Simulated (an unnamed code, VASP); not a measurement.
## Si17W9 in VASP and in the unnamed code

```
Si W
1.0
     0.00000    0.00000   -7.86683
    -4.84349   -4.84349   -3.93341
    -4.84349    4.84349   -3.93341
Si W
17 9
Direct
  0.66822 0.33333 0.66717
  0.33540 0.33333 0.33283
  0.99786 0.00733 0.32600
  0.66822 0.00051 0.00000
  0.32386 0.00733 0.67400
  0.99786 0.65934 0.67400
  0.67186 0.65934 0.32600
  0.33540 0.66616 0.00000
  0.00360 0.65355 0.00000
  0.66635 0.66712 0.66622
  0.33257 0.66712 0.33378
  0.00360 0.33333 0.32022
  0.68469 0.33333 0.00000
  0.32382 0.33333 0.67978
  0.00014 0.99955 0.66622
  0.66635 0.99955 0.33378
  0.32382 0.01311 0.00000
  0.65803 0.67668 0.00000
  0.33329 0.66811 0.66523
  0.99852 0.66811 0.33477
  0.65803 0.33333 0.34335
  0.34564 0.33333 0.00000
  0.00138 0.33333 0.65665
  0.66806 0.99856 0.66523
  0.33329 0.99856 0.33477
  0.00138 0.98998 0.00000
```

Change from the starting cell: Si vacancy, atoms relaxed.

Alike in both runs: functional PBE; k mesh 4 × 4 × 4; occupations gaussian, width 0.1 eV; no spin polarisation.

The unnamed code relaxed the structure, and its values are those at the end. VASP's run is a single point on that final structure, the one shown.

|  | VASP | unnamed code |
| --- | --- | --- |
| version | VASP 6.6.1 | unnamed code |
| potentials or method | VASP PAW PBE potentials, release 64 (Si, W_sv) | scalar-relativistic, plane waves, PAW |
| plane-wave cutoff (eV) | 520 | 420 |
| valence electrons in the cell | 194 | 194 |

The unnamed code gave:

```
gap on the k mesh at the Fermi level (eV) : none
pressure (GPa)                            : -1.1
rms of the force components (eV/Å)        : 0.004
```

Which values does VASP return?

gap on the k mesh at the Fermi level (eV): none; pressure (GPa): -1.0; rms of the force components (eV/Å): 0.006.

A gap of «none» marks a metal or a gap that the smearing closes. The unnamed code's warnings: stress scf threshold loose.

Neither program's run includes spin-orbit coupling.

Cost of the runs:

- unnamed code: 70 s of wall time on 4 threads of an Intel Xeon at 2.3 GHz, started by `dft run input.yaml --threads 4 --pin off --max-ram 2560MiB --backend cpu --events-out ev --progress --plain --runs-dir out`.

Each run was timed once on a host shared with other jobs, which can slow it. The unnamed code's time covers its whole relaxation, of 5 steps. The unnamed code was a development build.
